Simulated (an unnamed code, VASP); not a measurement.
**Zr2HS4: VASP beside the unnamed code**

```
CELL_PARAMETERS angstrom
7.29768 0.00000 0.00000
-3.64884 6.31997 0.00000
0.00000 0.00000 20.91715
ATOMIC_POSITIONS crystal
S 0.33333 0.16667 0.19123
S 0.33333 0.66667 0.19123
S 0.83333 0.16667 0.19123
S 0.83333 0.66667 0.19123
S 0.16667 0.33333 0.33069
S 0.16667 0.83333 0.33069
S 0.66667 0.33333 0.33069
S 0.66667 0.83333 0.33069
Zr 0.00000 0.00000 0.26096
Zr 0.00000 0.50000 0.26096
Zr 0.50000 0.00000 0.26096
Zr 0.50000 0.50000 0.26096
H 0.36995 0.73990 0.42870
H 0.46338 0.92677 0.42870
```

Alike in both runs: task single point; functional PBE; dispersion D3(BJ); k mesh 6 × 6 × 1; occupations gaussian, width 0.05 eV; no spin polarisation.

```csv
,VASP,unnamed code
version,VASP 6.6.1,unnamed code
potentials or method,"VASP PAW PBE potentials, release 64 (S, Zr_sv, H)","scalar-relativistic, plane waves, PAW"
plane-wave cutoff (eV),400,420
valence electrons in the cell,98,98
```

```csv
,VASP,unnamed code,unnamed code less VASP
gap on the k mesh at the Fermi level (eV),1.10,1.10,+0.003
least direct gap on the mesh (eV),1.10,1.10,+0.003
rms of the force components (eV/Å),1.015,1.013,-0.0015
```

Run times:

|  | VASP | unnamed code |
| --- | --- | --- |
| wall time | not given | 85 s |
| run on | 1 core | 2 threads |
| processor | Intel Xeon Platinum 8488C (Sapphire Rapids) | Arm Neoverse N1 |
| launch command | `mpirun -np 1 vasp_std > vasp.out` | `dft run input.yaml --threads 2 --pin off --max-ram 6144MiB --backend cpu --events-out ev --progress --plain --runs-dir out` |

Each run was timed once on a host shared with other jobs, which can slow it. A run may also have computed things that aren't shown. The unnamed code was a development build. These times show the scale of the cost.
